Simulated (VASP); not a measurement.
Crystal: K3Pd.

```
CELL_PARAMETERS angstrom
5.44501 0.00000 0.00000
0.00000 5.44501 0.00000
0.00000 0.00000 5.44501
ATOMIC_POSITIONS crystal
K 0.50000 0.50000 0.00000
K 0.50000 0.00000 0.50000
K 0.00000 0.50000 0.50000
Pd 0.00000 0.00000 0.00000
```

- Program: VASP 6.6.1
- Task: relaxation of volume and atoms at fixed shape
- Functional: LDA
- Potentials or basis: VASP PAW LDA potentials, release 64 (K_sv, Pd)
- Cutoff: 600 eV
- k mesh: 8 × 8 × 8
- Occupations: fermi-dirac, width 0.1 eV
- Spin: no spin polarisation

At the start: pressure -1.7 GPa; volume 40.36 Å³/atom.

Problem. How do energy, volume and symmetry change on relaxing?

Solution. Over 4 steps the energy falls by 44.8 meV/atom and the volume is 32.80 Å³/atom (-18.7 %); space group Pm-3m (No. 221, to 0.1 Å) before and after.

Step by step:
```csv
step,energy change (eV),largest force (eV/Å),pressure (GPa),volume (Å³)
1,0.0000,0.0000,-1.66,161.43
2,-0.0894,0.0000,-1.31,151.85
3,-0.1744,0.0000,-0.37,136.24
4,-0.1790,0.0000,0.07,131.21
```

Final structure:
```
K Pd
1.0
     5.08151    0.00000    0.00000
     0.00000    5.08151    0.00000
     0.00000    0.00000    5.08151
K Pd
3 1
Cartesian
  2.5408 2.5408 0.0000
  2.5408 0.0000 2.5408
  0.0000 2.5408 2.5408
  0.0000 0.0000 0.0000
```

Caveat: the volume moved by over 15 % at a fixed basis, so the end points are rough.

The LDA cell relaxation behind this (4 atoms in its input) needed 14 min on one MPI rank of virtual AMD Turin. Command: `mpirun -np 1 vasp_std > vasp.out`. The host was shared with other jobs.
